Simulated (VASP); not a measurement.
Crystal: SnO.

```
CELL_PARAMETERS angstrom
3.29816 0.00000 0.00000
-1.64908 2.85629 0.00000
0.00000 0.00000 9.21637
ATOMIC_POSITIONS crystal
Sn 0.33333 0.66667 0.99336
Sn 0.66667 0.33333 0.49336
O 0.33333 0.66667 0.38164
O 0.66667 0.33333 0.88164
```

Base run:

- Program: VASP 6.6.1
- Functional: r2SCAN
- Potentials or basis: VASP PAW PBE potentials, release 64 (Sn_d, O)
- Cutoff: 660 eV
- k mesh: 6 × 6 × 2
- Occupations: gaussian, width 0.01 eV
- Spin: no spin polarisation

Its results: band gap on the k mesh 1.60 eV (least direct gap 1.87 eV); pressure 0.4 GPa; largest force 0.106 eV/Å.

Q: The run is repeated on the same cell with these changes: functional from r2SCAN to PBEsol; cutoff from 660 eV to 600 eV. What comes out?

A: Band gap on the k mesh 1.31 eV (least direct gap 1.62 eV); pressure 0.3 GPa; largest force 0.257 eV/Å.

Caveats: the structure was generated, so it needn't be the stable form of SnO; the PAW data sets were made with another functional, which shifts forces and pressure a little; spin-orbit coupling is left out, which moves the levels of the heavy elements.

A k mesh can miss the band edges.

Wall-clock times with 4 atoms in the input: PBEsol single point, 48 s on one MPI rank of Intel Xeon 8481C; r2SCAN single point, 3.1 min on one MPI rank of Intel Xeon (Emerald Rapids). Launch command: `mpirun -np 1 vasp_std > vasp.out`. This isn't a like-for-like benchmark. The hosts were shared with other jobs.
